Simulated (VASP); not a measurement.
A run of VASP 6.6.1 is set up as follows.

File INCAR:

```
  PREC = Accurate
  ENCUT = 600
  EDIFF = 1E-6
  ISMEAR = 0
  SIGMA = 0.1
  LREAL = False
  LASPH = True
  NELM = 200
  ALGO = Normal
  ISIF = 2
  LWAVE = False
  LCHARG = False
  GGA = PE
  NBANDS = 28
  GGA_COMPAT = False
  LMAXMIX = 6
```

File KPOINTS:

```
regular mesh
0
Gamma
  6 6 4
```

The input POSCAR:

```
Ho3F2
1.0
    4.4028118000      0.0000000000      0.0000000000
   -2.2014059000      3.8129468600      0.0000000000
    0.0000000000      0.0000000000      5.3159872700
Ho F
3 2
Direct
    0.0000000000      0.0000000000      0.0000000000
    0.3333333300      0.6666666700      0.6250000000
    0.6666666700      0.3333333300      0.3750000000
    0.3333333300      0.6666666700      0.1380000000
    0.6666666700      0.3333333300      0.8620000000
```

Potentials or basis: VASP PAW PBE potentials, release 64 (Ho_3, F), 4f in core.

Run with:

```bash
$ cat potpaw_PBE.64/Ho_3/POTCAR potpaw_PBE.64/F/POTCAR > POTCAR
$ mpirun -np 1 vasp_std > vasp.out
```

**Question.** Estimate the pressure.

**Answer.** 8.2 GPa.

**Question.** Predict the largest force.

**Answer.** 0.980 eV/Å.

**Question.** Predict the band gap on the k mesh.

**Answer.** Zero (an odd number of electrons rules out a gap without spin polarisation).

Forces in eV/Å, atoms in the order of the input:
```
Ho   0.000  0.000  0.000
Ho   0.000  0.000  0.980
Ho   0.000  0.000 -0.980
F    0.000  0.000 -0.927
F    0.000  0.000  0.927
```

Caveat: the stress differs along the axes, from 4 to 10 GPa; spin-orbit coupling is left out, which moves the levels of the heavy elements; the 4f electrons are frozen in the core, so they carry no moment and show no levels; an odd number of electrons without spin polarisation forces a metal; a magnetic or distorted state may lie lower; the run has no spin polarisation. Spin polarisation is off, so any magnetic state and its effect on volume and gap are missing.

Cost: the PBE single point behind this (5 atoms in its input) took 78 s (wall time) on one MPI rank of AMD EPYC 7R13 (Zen 3). The host was shared, so the time is rough.
